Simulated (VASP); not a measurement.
The system is GeCN2.

```xyz
4
Lattice="1.7938 1.0356 4.9220 -1.7938 1.0356 4.9220 0.0000 -2.0713 4.9220" Properties=species:S:1:pos:R:3 pbc="T T T"
Ge    0.0000    0.0000    0.0000
N     0.0000    0.0000    8.6219
N     0.0000    0.0000    6.1440
C     0.0000    0.0000    7.3829
```

Base run:

| Item | Value |
| --- | --- |
| Program | VASP 6.6.1 |
| Functional | PBE |
| Potentials or basis | VASP PAW PBE potentials, release 64 (Ge_d, N, C) |
| Cutoff | 600 eV |
| k mesh | 6 × 6 × 6 |
| Occupations | gaussian, width 0.01 eV |
| Spin | no spin polarisation |

Its results: band gap on the k mesh 1.04 eV (least direct gap 2.04 eV); pressure 0.0 GPa; largest force 0.068 eV/Å.

Question: After a change of settings the same cell gave: band gap on the k mesh 1.68 eV (least direct gap 2.77 eV); pressure -3.0 GPa; largest force 0.783 eV/Å. Which change was it?
A. functional from PBE to HSE06; cutoff from 600 eV to 520 eV
B. functional from PBE to PBE0; cutoff from 600 eV to 520 eV
C. k mesh from 6 × 6 × 6 to 8 × 8 × 8; occupations from gaussian, width 0.01 eV to fermi-dirac, width 0.02 eV

Answer: A.

Caveats: the stress differs along the axes, from -8 to -1 GPa (at least some runs); the PAW data sets were made with another functional, which shifts forces and pressure a little (at least some runs).

Wall-clock times with 4 atoms in the input: PBE single point (2 runs), 1.9 to 2.1 min each on one MPI rank; HSE06 single point, 47 min on 4 MPI ranks; PBE0 single point, 48 min on 4 MPI ranks. They ran on various Intel Xeon processors. Launch command of the longest: `mpirun -np 4 vasp_std > vasp.out`. The times give a sense of scale, and aren't a controlled comparison. The hosts were shared with other jobs.
